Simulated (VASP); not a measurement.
ScAl3N4: single point with PBEsol

The system is ScAl3N4.

```xyz
8
Lattice="-3.1762 0.0000 0.0000 0.0000 5.5472 -0.0022 1.5881 -2.7716 -5.0614" Properties=species:S:1:pos:R:3 pbc="T T T"
Sc    0.0000    1.8328   -0.0608
Al   -1.5881    4.6399   -0.0015
Al   -1.5881    0.9060   -2.5701
Al    0.0000    3.7225   -2.4937
N    -1.5881   -0.9387   -3.0415
N     0.0000    1.8706   -3.0942
N    -1.5881    0.8092   -0.6825
N     0.0000    3.8042   -0.5768
```

```
Program                : VASP 6.6.1
Task                   : single point
Functional             : PBEsol
Potentials or basis    : VASP PAW PBE potentials, release 64 (Sc_sv, Al, N)
Cutoff                 : 600 eV
k mesh                 : 8 × 6 × 8
Occupations            : gaussian, width 0.02 eV
Spin                   : no spin polarisation
Dipole correction      : no
Further INCAR settings : ALGO = Normal; EDIFF = 1e-06; NBANDS = 30
```

* Pressure: 3.4 GPa
* Largest force: 0.320 eV/Å
* Band gap on the k mesh: 3.73 eV (least direct gap 3.92 eV)

Forces in eV/Å, atoms in the order of the input:
```
Sc   0.000  0.058  0.292
Al   0.000 -0.056  0.168
Al   0.000  0.003  0.124
Al   0.000 -0.019  0.113
N    0.000  0.004 -0.066
N    0.000  0.014 -0.126
N    0.000 -0.062 -0.314
N    0.000  0.059 -0.191
```

Stress tensor (GPa, compression positive):
```
 5.06  0.00  0.00
 0.00  5.03 -0.01
 0.00 -0.01  0.11
```

Levels at points of the mesh, in eV from the valence-band top:
| k point | band 16 | band 17 | band 18 | band 19 | band 20 | band 21 | band 22 | band 23 | band 24 | band 25 |
| --- | --- | --- | --- | --- | --- | --- | --- | --- | --- | --- |
| (0.00, 0.00, 0.00) | -0.70 | -0.66 | -0.55 | -0.44 | -0.19 | 3.73 | 4.42 | 4.86 | 5.16 | 5.61 |
| (0.50, 0.00, 0.00) | -1.88 | -1.37 | -0.95 | -0.41 | -0.25 | 4.34 | 4.62 | 5.11 | 6.00 | 6.20 |
| (0.00, 0.50, 0.00) | -1.09 | -0.79 | -0.72 | -0.43 | -0.29 | 4.57 | 5.46 | 5.72 | 5.82 | 6.51 |
| (0.50, 0.50, 0.00) | -1.63 | -1.56 | -1.02 | -0.29 | -0.01 | 4.22 | 4.42 | 4.92 | 5.18 | 6.26 |
| (0.00, 0.00, 0.50) | -1.00 | -0.83 | -0.74 | -0.52 | -0.41 | 4.34 | 4.71 | 5.55 | 5.75 | 6.52 |
| (0.00, 0.50, 0.50) | -1.11 | -1.05 | -0.98 | -0.17 | -0.08 | 4.73 | 5.19 | 5.66 | 5.80 | 6.19 |

Wall time 7.7 min on 1 thread of Oxide Virtual Turin-like Processor (shared host), peak memory 0.44 GiB.

Caveat: the cell stands under pressure; the PAW data sets were made with another functional, which shifts forces and pressure a little. A k mesh can miss the band edges.
